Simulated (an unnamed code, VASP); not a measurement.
# Two plane-wave programs on Sn2TeSe

INCAR

```
PREC     = Accurate       # precision mode
ENCUT    = 520            # plane-wave cutoff, eV
EDIFF    = 1E-7           # SCF threshold, eV
ISMEAR   = -1             # smearing method
SIGMA    = 0.02           # smearing width, eV
LREAL    = F              # projectors in reciprocal space
LASPH    = T              # aspherical terms in the spheres
NELM     = 80             # most SCF steps
ALGO     = Normal         # electronic algorithm
ISIF     = 2              # what is computed and relaxed
LWAVE    = F              # write WAVECAR
LCHARG   = T              # write CHGCAR
GGA      = PE             # functional
LELF     = T              # ELF
LVHAR    = T            
NBANDS   = 28             # bands
```

File KPOINTS:

```
regular mesh
0
Gamma
  6 6 6
```

The input POSCAR:

```
Sn2TeSe
1.0
    2.1816971325      1.2596034267      7.1023732529
   -2.1816971325      1.2596034267      7.1023732529
    0.0000000000     -2.5192068535      7.1023732529
Se Te Sn
1 1 2
Direct
    1.0000000000      0.0000000000      0.0000000000
    0.5000000000      0.5000000000      0.5000000000
    0.2555815872      0.2555815872      0.2555815872
    0.7444184128      0.7444184128      0.7444184128
```

Input for the unnamed code:

```yaml
crystal:
  lattice:
    - [2.1816971325, 1.2596034267, 7.1023732529]
    - [-2.1816971325, 1.2596034267, 7.1023732529]
    - [0.0, -2.5192068535, 7.1023732529]
  atoms:
    - { symbol: Se, position: [1.0, 0.0, 0.0] }
    - { symbol: Te, position: [0.5, 0.5, 0.5] }
    - { symbol: Sn, position: [0.2555815872, 0.2555815872, 0.2555815872] }
    - { symbol: Sn, position: [0.7444184128, 0.7444184128, 0.7444184128] }
kpoints:
  mp_grid: { grid: [6, 6, 6] }
hamiltonian:
  xc: pbe
scf:
  occupations: { method: fermi_dirac, width: 0.02 }
  n_extra_bands: 5
output:
  forces: true
  stress: true
  eigenvalues: true
```

Alike in both runs: task single point; functional PBE; k mesh 6 × 6 × 6; occupations fermi-dirac, width 0.02 eV; no spin polarisation.

|  | VASP | unnamed code |
| --- | --- | --- |
| version | VASP 6.6.1 | unnamed code |
| potentials or method | VASP PAW PBE potentials, release 64 (Se, Te, Sn_d) | plane waves, PAW |
| plane-wave cutoff (eV) | 520 | 420 |
| valence electrons in the cell | 40 | 60 |

|  | VASP | unnamed code | unnamed code less VASP |
| --- | --- | --- | --- |
| pressure (GPa) | 1.5 | 1.5 | +0.01 |
| rms of the force components (eV/Å) | 0.004 | 0.004 | +0.0002 |

Atom by atom the forces differ by 0.000 eV/Å (rms over components). With one functional, cell and mesh, what is left measures potentials, basis and numerics. VASP's potentials hold 40 valence electrons a cell and the unnamed code's 60, so a difference there can come from the potentials and not from the codes.

Neither program's run includes spin-orbit coupling.

Time and hardware:

|  | unnamed code | VASP |
| --- | --- | --- |
| wall time | 2.7 s | not given |
| run on | 2 threads | 1 core |
| processor | Intel Xeon Platinum 8488C (Sapphire Rapids) | Intel Xeon 6975P-C (Granite Rapids) |
| launch command | `dft run input.yaml --threads 2 --pin off --max-ram 2764MiB --backend cpu --events-out ev --progress --plain --runs-dir out` | `mpirun -np 1 vasp_std > vasp.out` |

Each time is that of a single run on a shared host, so it is rough. A time includes anything else that the run computed. The unnamed code was a development build.
